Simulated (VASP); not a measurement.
# Li3Si2N3 (P3m1) in VASP: single point with PBE

Aim: the single point of Li3Si2N3 with PBE.

All numbers are computed with VASP 6.6.1; they aren't measurements. Logs are shortened: lines on timing, memory, paths and dates and some standing lists are left out, and cuts for length are marked.

## (1) The cell of the first run

Symmetry: P3m1, No. 156, trigonal system. Conventional cell: a = 4.890 Å, b = 4.890 Å, c = 4.811 Å, α = 90.00°, β = 90.00°, γ = 120.00°. Li (site symmetry m) has 2 N at 2.03 Å and 4 Li at 2.35 to 2.54 Å and 2 Si at 2.60 to 2.61 Å within 2.7 Å. Si (site symmetry 3m) has 3 N at 1.80 Å within 2.4 Å. Within 3.3 Å of Si (site symmetry 3m) lie 6 N at 2.54 Å and 6 Li at 2.61 to 3.03 Å and 3 Si at 2.86 Å. Within 2.6 Å of N (site symmetry m) lie 3 Si at 1.80 to 2.54 Å and 2 Li at 2.03 Å and 4 N at 2.43 to 2.46 Å.

The cell was generated, and may not be a known phase.

## (2) Single point, PBE

INCAR reads:

```
SYSTEM = Li3Si2N3
ALGO     = Normal         ! electronic algorithm
EDIFF    = 1E-6           ! SCF threshold, eV
ENCUT    = 750            ! plane-wave cutoff, eV
GGA      = PE             ! functional
GGA_COMPAT= .FALSE.      
ISIF     = 2              ! what is computed and relaxed
ISMEAR   = 0              ! smearing method
LASPH    = .TRUE.         ! aspherical terms in the spheres
LCHARG   = .FALSE.        ! write CHGCAR
LREAL    = .FALSE.        ! projectors in reciprocal space
LWAVE    = .FALSE.        ! write WAVECAR
NBANDS   = 26             ! bands
NELM     = 120            ! most SCF steps
PREC     = Accurate       ! precision mode
SIGMA    = 0.2            ! smearing width, eV
```

KPOINTS reads:

```
k-points
0
G
  4 4 3
  0 0 0
```

POSCAR reads:

```
Li3Si2N3
1.0
    4.8902408138      0.0000000000      0.0000000000
   -2.4451204069      4.2350727754      0.0000000000
    0.0000000000      0.0000000000      4.8112888516
Li Si N
3 2 3
Direct
    0.5063276121      0.4936723879      0.4501161980
    0.5063276121      1.0126552242      0.4501161980
   -0.0126552242      0.4936723879      0.4501161980
    0.6666666667      0.3333333333      0.9108943943
    0.3333333333      0.6666666667      0.0022174273
    0.8341199566      0.1658800434      0.1420359281
    0.8341199566      0.6682399132      0.1420359281
    0.3317600868      0.1658800434      0.1420359281
```

Potentials or basis: VASP PAW PBE potentials, release 64 (Li_sv, Si, N).

The run is started by

```bash
> cat potpaw_PBE.64/Li_sv/POTCAR potpaw_PBE.64/Si/POTCAR potpaw_PBE.64/N/POTCAR > POTCAR
> mpirun -np 1 vasp_std > vasp.out
```

OUTCAR:

```text
SYSTEM = Li3Si2N3
   EDIFF = 1E-6
   ENCUT = 750
   GGA = PE
   ISIF = 2
   ISMEAR = 0
   LASPH = .TRUE.
   LREAL = .FALSE.
   NELM = 120
   PREC = Accurate

 ion  position               nearest neighbor table
   1  0.506  0.494  0.450-   7 2.03   8 2.03   3 2.35   2 2.35   3 2.54   2 2.54   4 2.60   5 2.61

   2  0.506  0.013  0.450-   6 2.03   8 2.03   1 2.35   3 2.35   1 2.54   3 2.54   4 2.60   5 2.61

   3  0.987  0.494  0.450-   7 2.03   6 2.03   1 2.35   2 2.35   1 2.54   2 2.54   4 2.60   5 2.61

   4  0.667  0.333  0.911-   6 1.80   8 1.80   7 1.80   3 2.60   2 2.60   1 2.60   5 2.86   5 2.86
                             5 2.86
   5  0.333  0.667  0.002-   3 2.61   2 2.61   1 2.61   4 2.86   4 2.86   4 2.86
   6  0.834  0.166  0.142-   4 1.80   2 2.03   3 2.03
   7  0.834  0.668  0.142-   4 1.80   3 2.03   1 2.03
   8  0.332  0.166  0.142-   4 1.80   2 2.03   1 2.03

  LATTYP: Found a hexagonal cell.
 ALAT       =     4.8902408138
 C/A-ratio  =     0.9838551995

  Lattice vectors:

 A1 = (   4.8902408138,   0.0000000000,   0.0000000000)
 A2 = (  -2.4451204069,   4.2350727754,   0.0000000000)
 A3 = (   0.0000000000,   0.0000000000,   4.8112888516)

Analysis of symmetry for initial positions (statically):
=====================================================================
 Subroutine PRICEL returns:
 Original cell was already a primitive cell.

 Routine SETGRP: Setting up the symmetry group for a
 hexagonal supercell.

 Subroutine GETGRP returns: Found  6 space group operations
 (whereof  6 operations were pure point group operations)
 out of a pool of 24 trial point group operations.

The static configuration has the point symmetry C_3v.

Analysis of symmetry for dynamics (positions and initial velocities):
=====================================================================
 Subroutine PRICEL returns:
 Original cell was already a primitive cell.

 Routine SETGRP: Setting up the symmetry group for a
 hexagonal supercell.

 Subroutine GETGRP returns: Found  6 space group operations
 (whereof  6 operations were pure point group operations)
 out of a pool of 24 trial point group operations.

The dynamic configuration has the point symmetry C_3v.

 Subroutine INISYM returns: Found  6 space group operations
 (whereof  6 operations are pure point group operations),
 and found     1 'primitive' translations

----------------------------------------------------------------------------------------

                                     Primitive cell

  volume of cell :      99.6443

  direct lattice vectors                    reciprocal lattice vectors
     4.890240814  0.000000000  0.000000000     0.204488907  0.118061726  0.000000000
    -2.445120407  4.235072775  0.000000000     0.000000000  0.236123451  0.000000000
     0.000000000  0.000000000  4.811288852     0.000000000  0.000000000  0.207844515

  length of vectors
     4.890240814  4.890240814  4.811288852     0.236123451  0.236123451  0.207844515

  position of ions in fractional coordinates (direct lattice)
     0.506327612  0.493672388  0.450116198
     0.506327612  0.012655224  0.450116198
     0.987344776  0.493672388  0.450116198
     0.666666667  0.333333333  0.910894394
     0.333333333  0.666666667  0.002217427
     0.834119957  0.165880043  0.142035928
     0.834119957  0.668239913  0.142035928
     0.331760087  0.165880043  0.142035928

  ion indices of the primitive-cell ions
   primitive index   ion index
                 1           1
                 2           2
                 3           3
                 4           4
                 5           5
                 6           6
                 7           7
                 8           8

----------------------------------------------------------------------------------------

 KPOINTS: k-points

Automatic generation of k-mesh.
 Grid dimensions read from file:
 generate k-points for:    4    4    3

 Generating k-lattice:

  Cartesian coordinates                     Fractional coordinates (reciprocal lattice)
     0.051122227  0.029515431  0.000000000     0.250000000  0.000000000  0.000000000
     0.000000000  0.059030863  0.000000000     0.000000000  0.250000000  0.000000000
     0.000000000  0.000000000  0.069281505     0.000000000  0.000000000  0.333333333

  Length of vectors
     0.059030863  0.059030863  0.069281505

  Shift w.r.t. Gamma in fractional coordinates (k-lattice)
     0.000000000  0.000000000  0.000000000

 Subroutine IBZKPT returns following result:
 ===========================================

 Found      9 irreducible k-points:

 Following reciprocal coordinates:
            Coordinates               Weight
  0.000000  0.000000  0.000000      1.000000
  0.250000 -0.000000  0.000000      6.000000
  0.500000 -0.000000  0.000000      3.000000
  0.250000  0.250000  0.000000      6.000000
  0.000000  0.000000  0.333333      2.000000
  0.250000 -0.000000  0.333333      6.000000
  0.000000  0.250000  0.333333      6.000000
  0.500000 -0.000000  0.333333      6.000000
  0.250000  0.250000  0.333333     12.000000
   k-points           NKPTS =      9   k-points in BZ     NKDIM =      9   number of bands    NBANDS=     26
   number of dos      NEDOS =    301   number of ions     NIONS =      8
   total plane-waves  NPLWV = 110592
   dimension x,y,z NGX =    48 NGY =   48 NGZ =   48
   dimension x,y,z NGXF=    96 NGYF=   96 NGZF=   96
   ions per type =               3   2   3
   NGX,Y,Z   is equivalent  to a cutoff of  16.32, 16.32, 16.59 a.u.
   NGXF,Y,Z  is equivalent  to a cutoff of  32.64, 32.64, 33.17 a.u.
 SYSTEM =  Li3Si2N3
   PREC   = accura    normal or accurate (medium, high low for compatibility)
   ISTART =      0    job   : 0-new  1-cont  2-samecut
   ICHARG =      2    charge: 1-file 2-atom 10-const
   ISPIN  =      1    spin polarized calculation?
   LNONCOLLINEAR =      F non collinear calculations
   LSORBIT =      F    spin-orbit coupling
   LASPH  =      T    aspherical Exc in radial PAW
   ENCUT  =  750.0 eV  55.12 Ry    7.42 a.u.  10.92 10.92 10.74*2*pi/ulx,y,z
   NELM   =    120;   NELMIN=  2; NELMDL= -5     # of ELM steps
   EDIFF  = 0.1E-05   stopping-criterion for ELM
   LREAL  =      F    real-space projection
   EDIFFG = 0.1E-04   stopping-criterion for IOM
   NSW    =      0    number of steps for IOM
   IBRION =     -1    ionic relax: 0-MD 1-quasi-New 2-CG
   NFREE  =      0    steps in history (QN), initial steepest desc. (CG)
   ISIF   =      2    stress and relaxation
   ISYM   =      2    0-nonsym 1-usesym 2-fastsym
   POTIM  = 0.5000    time-step for ionic-motion
   TEBEG  =    0.0;   TEEND  =   0.0 temperature during run
   PSTRESS=    0.0 pullay stress
   NELECT =      32.0000    total number of electrons
   NUPDOWN=      -1.0000    fix difference up-down
   EMIN   =  10.00;   EMAX   =-10.00  energy-range for DOS
   EFERMI =   0.00;   METHOD = LEGACY
   ISMEAR =     0;   SIGMA  =   0.20  broadening in eV -4-tet -1-fermi 0-gaus
   EFERMI_NEDOS =   21; number of points for ismear=-14 and -15
   IALGO  =     38    algorithm
   IMIX   =      4    mixing-type and parameters
     AMIX     =   0.40;   BMIX     =  1.00
     AMIX_MAG =   1.60;   BMIX_MAG =  1.00
  volume/ion in A,a.u.               =      12.46        84.05
  Fermi-wavevector in a.u.,A,eV,Ry     =   1.121090  2.118554 17.100397  1.256844
  Thomas-Fermi vector in A             =   2.257741
   LORBIT       =      0    0 simple, 1 ext, 2 COOP (PROOUT), +10 PAW based schemes
   GGA     = PE    functional components
   LHFCALC =     F    Hartree Fock is set to
   AEXX    =    0.0000 exact exchange contribution
   IVDW    =     0    specifies the selected vdW correction
   LEPSILON=     F    determine dielectric tensor
   LRPA    =     F    only Hartree local field effects (RPA)
 non-spin polarized calculation
 Gauss-broadening in eV      SIGMA  =   0.20
  energy-cutoff  :      750.00
  volume of cell :       99.64
 maximum number of plane-waves:      4667
 NGX is ok and might be reduce to    48

 number of electron      31.9999999 magnetization

 Free energy of the ion-electron system (eV)
  ---------------------------------------------------
  ext. energy  EPLUGINS =         0.00000000
  ---------------------------------------------------
  free energy    TOTEN  =       -36.58639085 eV

  energy without entropy =      -36.51624546  energy(sigma->0) =      -36.55131816

 E-fermi :   3.9382     XC(G=0):  -9.3895

 val. band max:        3.8984305341   @ k =   0.2500  -0.0000   0.0000
 cond. band min:       4.0039131841   @ k =   0.2500  -0.0000   0.0000
 fundamental gap:      0.1054826500
 Fermi energy:         3.9381860470

 k-point     1 :       0.0000    0.0000    0.0000
  band No.  band energies     occupation
      1     -41.5720      2.00000
      2     -41.4701      2.00000
      3     -41.4701      2.00000
      4     -12.5362      2.00000
      5      -8.9541      2.00000
      6      -8.9541      2.00000
[... 18 lines left out ...]
     25      12.1267      0.00000
     26      12.1625      0.00000

 k-point     2 :       0.2500   -0.0000    0.0000
  band No.  band energies     occupation
      1     -41.5608      2.00000
      2     -41.4814      2.00000
      3     -41.4701      2.00000
      4     -12.2889      2.00000
      5      -9.5313      2.00000
      6      -9.0245      2.00000
[... 18 lines left out ...]
     25      11.4206      0.00000
     26      11.7594      0.00000

 k-point     3 :       0.5000   -0.0000    0.0000
  band No.  band energies     occupation
      1     -41.5445      2.00000
      2     -41.4978      2.00000
      3     -41.4702      2.00000
      4     -11.9308      2.00000
      5     -10.1701      2.00000
      6      -9.0915      2.00000
[... 137 lines left out ...]
 k-point     8 :       0.5000   -0.0000    0.3333
  band No.  band energies     occupation
      1     -41.5445      2.00000
      2     -41.4977      2.00000
      3     -41.4702      2.00000
      4     -11.9247      2.00000
      5     -10.1583      2.00000
      6      -9.0843      2.00000
[... 18 lines left out ...]
     25      10.8017      0.00000
     26      11.4516      0.00000

 k-point     9 :       0.2500    0.2500    0.3333
  band No.  band energies     occupation
      1     -41.5445      2.00000
      2     -41.4977      2.00000
      3     -41.4702      2.00000
      4     -11.9365      2.00000
      5     -10.0509      2.00000
      6      -9.2203      2.00000
[... 18 lines left out ...]
     25      10.7183      0.00000
     26      11.1687      0.00000

------------------------ aborting loop because EDIFF is reached ----------------------------------------

  FORCE on cell =-STRESS in cart. coord.  units (eV):
  Direction    XX          YY          ZZ          XY          YZ          ZX
  --------------------------------------------------------------------------------------
  -------------------------------------------------------------------------------------
  Total        0.0098411      0.0098411     -0.1588856      0.0000000      0.0000000      0.0000000
  in kB        0.1582341      0.1582341     -2.5547151      0.0000000      0.0000000      0.0000000
  external PRESSURE =      -0.7460823 kB  Pullay stress =       0.0000000 kB

 VOLUME and BASIS-vectors are now :
 -----------------------------------------------------------------------------
  energy-cutoff  :      750.00
  volume of cell :       99.64
      direct lattice vectors                 reciprocal lattice vectors
     4.890240814  0.000000000  0.000000000     0.204488907  0.118061726  0.000000000
    -2.445120407  4.235072775  0.000000000     0.000000000  0.236123451  0.000000000
     0.000000000  0.000000000  4.811288852     0.000000000  0.000000000  0.207844515

 POSITION                                       TOTAL-FORCE (eV/Angst)
 -----------------------------------------------------------------------------------
      1.26898      2.09074      2.16564        -0.018480      0.010669     -0.016373
      2.44512      0.05360      2.16564        -0.000000     -0.021338     -0.016373
      3.62127      2.09074      2.16564         0.018480      0.010669     -0.016373
      2.44512      1.41169      4.38258        -0.000000     -0.000000      0.015303
     -0.00000      2.82338      0.01067        -0.000000     -0.000000     -0.026522
      3.67345      0.70251      0.68338        -0.007023      0.004055      0.020112
      2.44512      2.83004      0.68338        -0.000000     -0.008109      0.020112
      1.21679      0.70251      0.68338         0.007023      0.004055      0.020112
 -----------------------------------------------------------------------------------
    total drift:                                0.000001     -0.000001      0.000022

  FREE ENERGIE OF THE ION-ELECTRON SYSTEM (eV)
  ---------------------------------------------------
  free  energy   TOTEN  =       -36.5863908538 eV

  energy  without entropy=      -36.5162454581  energy(sigma->0) =      -36.55131816
```

Run time: 52 s. Hardware: 1 thread of Intel Xeon 8481C, shared host; peak memory 0.3 GiB.

Results:

| Quantity | Value |
| --- | --- |
| Free energy | -36.5864 eV |
| Pressure | -0.1 GPa |
| Largest force | 0.027 eV/Å |
| Band gap on the k mesh | zero (bands 16 and 17 overlap by 0.92 eV) |

Forces on the atoms (eV/Å):
```
Li  -0.018  0.011 -0.016
Li   0.000 -0.021 -0.016
Li   0.018  0.011 -0.016
Si   0.000  0.000  0.015
Si   0.000  0.000 -0.027
N   -0.007  0.004  0.020
N    0.000 -0.008  0.020
N    0.007  0.004  0.020
```

Levels at points of the mesh, in eV from the Fermi level:
```tsv
k point	band 14	band 15	band 16	band 17	band 18	band 19
(0.00, 0.00, 0.00)	-2.26	0.72	0.99	1.06	1.06	2.41
(0.50, 0.00, 0.00)	-1.94	-1.64	-1.16	0.66	1.13	1.86
```

Caveat: the k points lie up to 0.44 Å⁻¹ apart, too coarse for converged energies and pressures of a metal.

The gap in the log of VASP goes by the Fermi energy; the results here count the filled bands.